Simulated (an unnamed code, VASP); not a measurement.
**One calculation of Sc2GaBiO2, two programs**

```xyz
6
Lattice="4.0590 0.0000 0.0000 -2.0295 3.5152 0.0000 0.0000 0.0000 9.6697" Properties=species:S:1:pos:R:3 pbc="T T T"
Sc    0.0000    0.0000    6.5272
Sc    0.0000    0.0000    3.1425
Ga    2.0295    1.1717    0.0000
Bi    0.0000    0.0000    0.0000
O     0.0000    2.3435    3.1233
O     0.0000    2.3435    6.5464
```

Alike in both runs: functional PBE; k mesh 3 × 3 × 2; occupations gaussian, width 0.15 eV; no spin polarisation.

The unnamed code relaxed the structure, and its values are those at the end. VASP's run is a single point on that final structure, the one shown.

|  | VASP | unnamed code |
| --- | --- | --- |
| version | VASP 6.6.1 | unnamed code |
| potentials or method | VASP PAW PBE potentials, release 64 (Sc_sv, Ga_d, Bi_d, O) | scalar-relativistic, plane waves, PAW |
| plane-wave cutoff (eV) | 520 | 420 |
| valence electrons in the cell | 62 | 62 |

The unnamed code gave:

```
gap on the k mesh at the Fermi level (eV) : none
pressure (GPa)                            : 0.2
rms of the force components (eV/Å)        : 0.009
```

Task: What did VASP give for the same quantities?

Result: gap on the k mesh at the Fermi level (eV): none; pressure (GPa): 0.3; rms of the force components (eV/Å): 0.008.

A gap of «none» marks a metal or a gap that the smearing closes. The functional is the same, so the differences come from potentials, cutoffs and numerics.

The k mesh is coarse, so the values compare programs but aren't converged. Neither program's run includes spin-orbit coupling.

Run times:

- unnamed code: 157 s of wall time on 1 thread of an Intel Xeon at 2.5 GHz (Skylake/Cascade Lake), started by `dft run input.yaml --threads 1 --pin off --max-ram 2560MiB --backend cpu --events-out ev --progress --plain --runs-dir out`.

Each run was timed once on a shared host, so it is rough. The unnamed code's time covers its whole relaxation, of 15 steps. The unnamed code was a development build. These times show the scale of the cost.
